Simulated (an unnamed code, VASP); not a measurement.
**Two plane-wave programs on MgO**

```xyz
2
Lattice="0.0000 2.1022 2.1022 2.1022 0.0000 2.1022 2.1022 2.1022 0.0000" Properties=species:S:1:pos:R:3 pbc="T T T"
Mg    0.0000    0.0000    0.0000
O     2.1022    2.1022    2.1022
```

Alike in both runs: task single point; functional PBEsol; k mesh 8 × 8 × 8; occupations fermi-dirac, width 0.5 eV; no spin polarisation.

```csv
,VASP,unnamed code
version,VASP 6.6.1,unnamed code
potentials or method,"VASP PAW PBE potentials, release 64 (Mg_sv, O)",plane waves
plane-wave cutoff (eV),840,420
valence electrons in the cell,16,16
```

|  | VASP | unnamed code | unnamed code less VASP |
| --- | --- | --- | --- |
| pressure (GPa) | 1.4 | 1.2 | -0.21 |

VASP's potentials were made for PBE, not for PBEsol.

Cost of the runs:

- unnamed code: 0.58 s of wall time on 4 threads of an Arm Neoverse N1, started by `dft run input.yaml --threads 4 --pin off --max-ram 3686MiB --backend cpu --events-out ev --progress --plain --runs-dir out`.

Each time is that of a single run on a host shared with other jobs, which can slow it. A run may also have computed things that aren't shown. The unnamed code was a development build. These times show the scale of the cost.
